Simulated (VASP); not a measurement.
# In3SbTe2 (Immm) in VASP: a series of runs, part 2 of 2

VASP 6.6.1. Earlier steps stand in the parts before.

## (3) Single point, r2SCAN

Input file POSCAR:

```
In3SbTe2
1.0
    4.4737500000      0.0000000000      0.0000000000
    0.0000000000      6.2520420000      0.0000000000
   -2.2368750000     -3.1260210000      6.5127920000
In Sb Te
3 1 2
Direct
    0.0000000000      0.0000000000      0.0000000000
    0.6609620000      0.6609620000      0.3219240000
    0.3390380000      0.3390380000      0.6780760000
    0.0000000000      0.5000000000      0.0000000000
    0.6712700000      0.1712700000      0.3425400000
    0.3287300000      0.8287300000      0.6574600000
```

Input file INCAR.step1:

```
SYSTEM = In3SbTe2
ALGO     = Normal         ! electronic algorithm
EDIFF    = 1E-5           ! SCF threshold, eV
ENCUT    = 550            ! plane-wave cutoff, eV
GGA      = PE             ! functional
GGA_COMPAT= .False.      
ISMEAR   = 0              ! smearing method
LASPH    = .True.         ! aspherical terms in the spheres
LCHARG   = .False.        ! write CHGCAR
LREAL    = .False.        ! projectors in reciprocal space
LWAVE    = .True.         ! write WAVECAR
NBANDS   = 37             ! bands
NELM     = 120            ! most SCF steps
PREC     = Accurate       ! precision mode
SIGMA    = 0.05           ! smearing width, eV
```

Input file INCAR.step2:

```
SYSTEM = In3SbTe2
ALGO     = Normal         ! electronic algorithm
EDIFF    = 1E-6           ! SCF threshold, eV
ENCUT    = 550            ! plane-wave cutoff, eV
GGA_COMPAT= .False.      
ISIF     = 2              ! what is computed and relaxed
ISMEAR   = 0              ! smearing method
ISTART   = 1            
LASPH    = .True.         ! aspherical terms in the spheres
LCHARG   = .False.        ! write CHGCAR
LMIXTAU  = .True.       
LREAL    = .False.        ! projectors in reciprocal space
LWAVE    = .False.        ! write WAVECAR
METAGGA  = R2SCAN         ! meta-GGA
NBANDS   = 37             ! bands
NELM     = 120            ! most SCF steps
PREC     = Accurate       ! precision mode
SIGMA    = 0.05           ! smearing width, eV
```

Input file KPOINTS:

```
k-points
0
Gamma
  6 6 6
  0 0 0
```

Potentials or basis: VASP PAW PBE potentials, release 64 (In_d, Sb, Te).

Started as:

```bash
> cat potpaw_PBE.64/In_d/POTCAR potpaw_PBE.64/Sb/POTCAR potpaw_PBE.64/Te/POTCAR > POTCAR
> cp INCAR.step1 INCAR
> mpirun -np 1 vasp_std > vasp.out
> cp INCAR.step2 INCAR
> mpirun -np 1 vasp_std > vasp.out
```

OUTCAR:

```text
SYSTEM = In3SbTe2
   EDIFF = 1E-6
   ENCUT = 550
   ISIF = 2
   ISMEAR = 0
   ISTART = 1
   LASPH = .True.
   LREAL = .False.
   METAGGA = R2SCAN
   NELM = 120
   PREC = Accurate

 ion  position               nearest neighbor table
   1  0.000  0.000  0.000-   4 3.13   4 3.13   5 3.16   6 3.16   5 3.16   6 3.16
   2  0.661  0.661  0.322-   4 3.07   4 3.07   6 3.13   6 3.13   5 3.13   5 3.13
   3  0.339  0.339  0.678-   4 3.07   4 3.07   5 3.13   5 3.13   6 3.13   6 3.13
   4  0.000  0.500  0.000-   2 3.07   3 3.07   3 3.07   2 3.07   1 3.13   1 3.13
   5  0.671  0.171  0.343-   3 3.13   3 3.13   2 3.13   2 3.13   1 3.16   1 3.16
   6  0.329  0.829  0.657-   2 3.13   2 3.13   3 3.13   3 3.13   1 3.16   1 3.16

  LATTYP: Found a body centered orthorhombic cell.
[... 1168 lines left out ...]
  Total       -2.2986942     -1.5433220     -1.1911695      0.0000000      0.0000000      0.0000000
  in kB      -20.2176644    -13.5739525    -10.4766723      0.0000000      0.0000000      0.0000000
  external PRESSURE =     -14.7560964 kB  Pullay stress =       0.0000000 kB

 VOLUME and BASIS-vectors are now :
 -----------------------------------------------------------------------------
  energy-cutoff  :      550.00
  volume of cell :      182.16
      direct lattice vectors                 reciprocal lattice vectors
     4.473750000  0.000000000  0.000000000     0.223526125  0.000000000  0.076771990
     0.000000000  6.252042000  0.000000000     0.000000000  0.159947742  0.076771990
    -2.236875000 -3.126021000  6.512792000     0.000000000  0.000000000  0.153543979

 POSITION                                       TOTAL-FORCE (eV/Angst)
 -----------------------------------------------------------------------------------
      0.00000      0.00000      0.00000         0.000000      0.000000     -0.000000
      2.23687      3.12602      2.09662         0.000000     -0.000000     -0.127022
      0.00000      0.00000      4.41617         0.000000      0.000000      0.127022
      0.00000      3.12602      0.00000         0.000000     -0.000000     -0.000000
      2.23687      0.00000      2.23089        -0.000000     -0.000000     -0.011101
      0.00000      3.12602      4.28190         0.000000      0.000000      0.011101
 -----------------------------------------------------------------------------------
    total drift:                               -0.000000     -0.000000      0.000000

  FREE ENERGIE OF THE ION-ELECTRON SYSTEM (eV)
  ---------------------------------------------------
  free  energy   TOTEN  =      -146.0639545944 eV

  energy  without entropy=     -146.0615139336  energy(sigma->0) =     -146.06273426
```

OUTCAR.step1:

```text
SYSTEM = In3SbTe2
   EDIFF = 1E-5
   ENCUT = 550
   GGA = PE
   ISMEAR = 0
   LASPH = .True.
   LREAL = .False.
   NELM = 120
[... 1197 lines left out ...]
      0.00000      3.12602      0.00000         0.000000      0.000000     -0.000000
      2.23687      0.00000      2.23089         0.000000      0.000000     -0.005742
      0.00000      3.12602      4.28190        -0.000000      0.000000      0.005742
 -----------------------------------------------------------------------------------
    total drift:                               -0.000000     -0.000000      0.000000

  FREE ENERGIE OF THE ION-ELECTRON SYSTEM (eV)
  ---------------------------------------------------
  free  energy   TOTEN  =       -19.3560972185 eV

  energy  without entropy=      -19.3540124383  energy(sigma->0) =      -19.35505483
```

Wall time 15 min (1 thread of Oxide Virtual Turin-like, shared host); peak memory 0.52 GiB.

What came out:

- Free energy: -146.0640 eV
- Pressure: -1.5 GPa
- Largest force: 0.127 eV/Å
- Band gap on the k mesh: zero (bands 28 and 29 overlap by 2.18 eV)

Forces on the atoms (eV/Å):
```
In   0.000  0.000  0.000
In   0.000  0.000 -0.127
In   0.000  0.000  0.127
Sb   0.000  0.000  0.000
Te   0.000  0.000 -0.011
Te   0.000  0.000  0.011
```

Stress tensor (GPa, compression positive):
```
-2.02  0.00  0.00
 0.00 -1.36  0.00
 0.00  0.00 -1.05
```

Caveat: the PAW data sets were made with another functional, which shifts forces and pressure a little; spin-orbit coupling is left out, which moves the levels of the heavy elements.
